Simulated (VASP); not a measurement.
A run of VASP 6.6.1 is set up as follows.

File INCAR:

```
SYSTEM = LaPSe4
PREC     = Accurate       ! precision mode
ENCUT    = 500            ! plane-wave cutoff, eV
EDIFF    = 1E-7           ! SCF threshold, eV
ISMEAR   = 0              ! smearing method
SIGMA    = 0.15           ! smearing width, eV
LREAL    = .False.        ! projectors in reciprocal space
LASPH    = .True.         ! aspherical terms in the spheres
NELM     = 200            ! most SCF steps
ALGO     = Normal         ! electronic algorithm
ISIF     = 3              ! what is computed and relaxed
LWAVE    = .False.        ! write WAVECAR
LCHARG   = .False.        ! write CHGCAR
GGA      = PE             ! functional
IBRION   = 2              ! ionic algorithm
NSW      = 36             ! ionic steps
EDIFFG   = -0.08          ! ionic threshold
GGA_COMPAT= .False.      
NELMIN   = 4            
LMAXMIX  = 6              ! l up to which the mixer works
```

KPOINTS

```
Automatic mesh
0
Gamma
  3 3 1
  0 0 0
```

The input POSCAR:

```
LaPSe4
1.0
    4.5683876700      0.0000000000      0.0000000000
   -2.2841938300      3.9563397700      0.0000000000
    0.0000000000      0.0000000000     10.4991426200
La P Se
1 1 4
Direct
    0.0000000000      0.0000000000      0.0000000000
    0.0000000000      0.0000000000      0.5000000000
    0.3333333300      0.6666666700      0.7605441200
    0.3333333300      0.6666666700      0.2394558800
    0.6666666700      0.3333333300      0.7605441200
    0.6666666700      0.3333333300      0.2394558800
```

Potentials or basis: VASP PAW PBE potentials, release 64 (La, P, Se).

Launch:

```sh
$ cat potpaw_PBE.64/La/POTCAR potpaw_PBE.64/P/POTCAR potpaw_PBE.64/Se/POTCAR > POTCAR
$ mpirun -np 1 vasp_std > vasp.out
```

Question: Predict the relaxed cell.

Answer: a = 4.727 Å, b = 4.727 Å, c = 7.587 Å, α = 90.00°, β = 90.00°, γ = 120.00°.

Question: What does it give for the relaxed volume?

Answer: 24.47 Å³/atom.

Question: Estimate the space group after relaxing (to 0.1 Å).

Answer: P6/mmm (No. 191).

The path:
| step | energy change (eV) | largest force (eV/Å) | pressure (GPa) | volume (Å³) |
| --- | --- | --- | --- | --- |
| 1 | 0.0000 | 0.8017 | -2.80 | 189.76 |
| 2 | -1.0673 | 0.4404 | -1.29 | 174.38 |
| 3 | -1.7856 | 0.2532 | 0.41 | 160.34 |
| 4 | -1.6331 | 0.8887 | 9.62 | 131.26 |
| 5 | -2.1339 | 0.7093 | 3.34 | 146.47 |
| 6 | -2.2750 | 0.4678 | -1.44 | 154.19 |
| 7 | -2.3168 | 0.5715 | 0.01 | 151.58 |
| 8 | -2.3971 | 0.5221 | -0.34 | 151.82 |
| 9 | -2.5681 | 0.2522 | -1.31 | 152.52 |
| 10 | -2.3868 | 0.5404 | -2.47 | 153.82 |
| 11 | -2.5956 | 0.0402 | -1.78 | 152.87 |
| 12 | -2.6328 | 0.0299 | 0.01 | 146.93 |
| 13 | -2.6329 | 0.0277 | -0.03 | 147.08 |
| 14 | -2.6397 | 0.0245 | -0.04 | 146.83 |

Caveat: the k points lie up to 0.83 Å⁻¹ apart in the final cell, too coarse for converged energies, forces and pressures; the volume moved by over 15 % at a fixed basis, so the end points are rough.

Cost: the PBE cell relaxation behind this (6 atoms in its input) took 9.1 min (wall time) on one MPI rank of Intel Xeon 8481C. The host was shared with other jobs, which can slow a run.
